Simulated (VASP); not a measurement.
# Sc (P6_3/mmc) in VASP: single point with PBEsol

Aim: the single point of Sc with PBEsol.

All numbers are computed with VASP 6.6.1; they aren't measurements. Logs are shortened: lines on timing, memory, paths and dates and some standing lists are left out, and cuts for length are marked.

### Step 1. The cell of the first run

The structure is hexagonal, space group P6_3/mmc (No. 194). Conventional cell: a = 3.310 Å, b = 3.310 Å, c = 5.276 Å, α = 90.00°, β = 90.00°, γ = 120.00°. Sc (site symmetry -6m2) has 12 Sc at 3.26 to 3.31 Å within 4.3 Å.

### Step 2. Single point, PBEsol

Input file INCAR:

```
ALGO = Normal ; EDIFF = 1E-6
ENCUT = 500 ; GGA = PS
GGA_COMPAT = False ; ISIF = 2
ISMEAR = 0 ; LASPH = True
LCHARG = False ; LREAL = False
LWAVE = False ; NBANDS = 18
NELM = 120 ; PREC = Accurate
SIGMA = 0.05
```

Input file KPOINTS:

```
k-points
0
Gamma
  12 12 6
```

Input file POSCAR:

```
Sc
1.0
    3.3100001542      0.0000000000      0.0000000000
   -1.6550000771      2.8665442200      0.0000000000
    0.0000000000      0.0000000000      5.2761402458
Sc
2
Direct
    0.3333333333      0.6666666667      0.7500000000
    0.6666666667      0.3333333333      0.2500000000
```

Potentials or basis: VASP PAW PBE potentials, release 64 (Sc_sv).

Started as:

```bash
$ cat potpaw_PBE.64/Sc_sv/POTCAR > POTCAR
$ mpirun -np 1 vasp_std > vasp.out
```

OUTCAR:

```text
EDIFF = 1E-6
   ENCUT = 500
   GGA = PS
   ISIF = 2
   ISMEAR = 0
   LASPH = True
   LREAL = False
   NELM = 120
   PREC = Accurate

 ion  position               nearest neighbor table
   1  0.333  0.667  0.750-   2 3.26   2 3.26   2 3.26   2 3.26   2 3.26   2 3.26
   2  0.667  0.333  0.250-   1 3.26   1 3.26   1 3.26   1 3.26   1 3.26   1 3.26

  LATTYP: Found a hexagonal cell.
 ALAT       =     3.3100001542
 C/A-ratio  =     1.5940000000

  Lattice vectors:

 A1 = (   3.3100001542,   0.0000000000,   0.0000000000)
 A2 = (  -1.6550000771,   2.8665442200,   0.0000000000)
 A3 = (   0.0000000000,   0.0000000000,   5.2761402458)

Analysis of symmetry for initial positions (statically):
=====================================================================
 Subroutine PRICEL returns:
 Original cell was already a primitive cell.

 Routine SETGRP: Setting up the symmetry group for a
 hexagonal supercell.

 Subroutine GETGRP returns: Found 24 space group operations
 (whereof 12 operations were pure point group operations)
 out of a pool of 24 trial point group operations.

The static configuration has the point symmetry D_3d.
 The point group associated with its full space group is D_6h.

Analysis of symmetry for dynamics (positions and initial velocities):
=====================================================================
 Subroutine PRICEL returns:
 Original cell was already a primitive cell.

 Routine SETGRP: Setting up the symmetry group for a
 hexagonal supercell.

 Subroutine GETGRP returns: Found 24 space group operations
 (whereof 12 operations were pure point group operations)
 out of a pool of 24 trial point group operations.

The dynamic configuration has the point symmetry D_3d.
 The point group associated with its full space group is D_6h.

 Subroutine INISYM returns: Found 24 space group operations
 (whereof 12 operations are pure point group operations),
 and found     1 'primitive' translations

----------------------------------------------------------------------------------------

                                     Primitive cell

  volume of cell :      50.0614

  direct lattice vectors                    reciprocal lattice vectors
     3.310000154  0.000000000  0.000000000     0.302114790  0.174426055  0.000000000
    -1.655000077  2.866544220  0.000000000     0.000000000  0.348852110  0.000000000
     0.000000000  0.000000000  5.276140246     0.000000000  0.000000000  0.189532490

  length of vectors
     3.310000154  3.310000154  5.276140246     0.348852110  0.348852110  0.189532490

[... 79 lines left out ...]
   NELM   =    120;   NELMIN=  2; NELMDL= -5     # of ELM steps
   EDIFF  = 0.1E-05   stopping-criterion for ELM
   LREAL  =      F    real-space projection
   EDIFFG = 0.1E-04   stopping-criterion for IOM
   NSW    =      0    number of steps for IOM
   IBRION =     -1    ionic relax: 0-MD 1-quasi-New 2-CG
   NFREE  =      0    steps in history (QN), initial steepest desc. (CG)
   ISIF   =      2    stress and relaxation
   ISYM   =      2    0-nonsym 1-usesym 2-fastsym
   POTIM  = 0.5000    time-step for ionic-motion
   TEBEG  =    0.0;   TEEND  =   0.0 temperature during run
   PSTRESS=    0.0 pullay stress
   NELECT =      22.0000    total number of electrons
   NUPDOWN=      -1.0000    fix difference up-down
   EMIN   =  10.00;   EMAX   =-10.00  energy-range for DOS
   EFERMI =   0.00;   METHOD = LEGACY
   ISMEAR =     0;   SIGMA  =   0.05  broadening in eV -4-tet -1-fermi 0-gaus
   EFERMI_NEDOS =   21; number of points for ismear=-14 and -15
   IALGO  =     38    algorithm
   IMIX   =      4    mixing-type and parameters
     AMIX     =   0.40;   BMIX     =  1.00
     AMIX_MAG =   1.60;   BMIX_MAG =  1.00
  volume/ion in A,a.u.               =      25.03       168.92
  Fermi-wavevector in a.u.,A,eV,Ry     =   1.244652  2.352052 21.077594  1.549159
  Thomas-Fermi vector in A             =   2.378910
   LORBIT       =      0    0 simple, 1 ext, 2 COOP (PROOUT), +10 PAW based schemes
   GGA     = PS    functional components
   LHFCALC =     F    Hartree Fock is set to
   AEXX    =    0.0000 exact exchange contribution
   IVDW    =     0    specifies the selected vdW correction
   LEPSILON=     F    determine dielectric tensor
   LRPA    =     F    only Hartree local field effects (RPA)
 non-spin polarized calculation
 Gauss-broadening in eV      SIGMA  =   0.05
  energy-cutoff  :      500.00
  volume of cell :       50.06
 maximum number of plane-waves:      1302
   NGX = 13   NGY = 13   NGZ = 19

 number of electron      22.0000007 magnetization

 Free energy of the ion-electron system (eV)
  ---------------------------------------------------
  ext. energy  EPLUGINS =         0.00000000
  ---------------------------------------------------
  free energy    TOTEN  =       -13.18302034 eV

  energy without entropy =      -13.17765299  energy(sigma->0) =      -13.18033666

 E-fermi :   3.4876     XC(G=0):  -9.9272

 val. band max:        3.4795889608   @ k =   0.3333   0.2500   0.3333
 cond. band min:       3.4878536684   @ k =   0.3333   0.0833   0.1667
 fundamental gap:      0.0082647076
 Fermi energy:         3.4876225500

 k-point     1 :       0.0000    0.0000    0.0000
  band No.  band energies     occupation
      1     -45.7573      2.00000
      2     -45.6951      2.00000
      3     -24.6552      2.00000
      4     -24.3273      2.00000
      5     -24.3273      2.00000
      6     -24.2702      2.00000
[... 481 lines left out ...]
      5     -24.4686      2.00000
      6     -24.3839      2.00000
[... 10 lines left out ...]
     17       6.5948      0.00000
     18       6.6927      0.00000

 [... further k-points ...]

------------------------ aborting loop because EDIFF is reached ----------------------------------------

  FORCE on cell =-STRESS in cart. coord.  units (eV):
  Direction    XX          YY          ZZ          XY          YZ          ZX
  --------------------------------------------------------------------------------------
  -------------------------------------------------------------------------------------
  Total       -0.7256334     -0.7256334     -1.3755938      0.0000000      0.0000000      0.0000000
  in kB      -23.2233506    -23.2233506    -44.0248412      0.0000000      0.0000000      0.0000000
  external PRESSURE =     -30.1571808 kB  Pullay stress =       0.0000000 kB

 VOLUME and BASIS-vectors are now :
 -----------------------------------------------------------------------------
  energy-cutoff  :      500.00
  volume of cell :       50.06
      direct lattice vectors                 reciprocal lattice vectors
     3.310000154  0.000000000  0.000000000     0.302114790  0.174426055  0.000000000
    -1.655000077  2.866544220  0.000000000     0.000000000  0.348852110  0.000000000
     0.000000000  0.000000000  5.276140246     0.000000000  0.000000000  0.189532490

 POSITION                                       TOTAL-FORCE (eV/Angst)
 -----------------------------------------------------------------------------------
     -0.00000      1.91103      3.95711        -0.000000      0.000000      0.000000
      1.65500      0.95551      1.31904         0.000000     -0.000000      0.000000
 -----------------------------------------------------------------------------------
    total drift:                               -0.000000      0.000000     -0.000000

  FREE ENERGIE OF THE ION-ELECTRON SYSTEM (eV)
  ---------------------------------------------------
  free  energy   TOTEN  =       -13.1830203372 eV

  energy  without entropy=      -13.1776529912  energy(sigma->0) =      -13.18033666
```

It used 46 s of CPU time on 1 thread of Intel Xeon 8481C, with other jobs on the host.

Results:

```
Free energy            : -13.1830 eV
Pressure               : -3.0 GPa
Band gap on the k mesh : zero (bands 11 and 12 overlap by 1.33 eV)
```

Caveat: the cell stands under tension; the PAW data sets were made with another functional, which shifts forces and pressure a little.
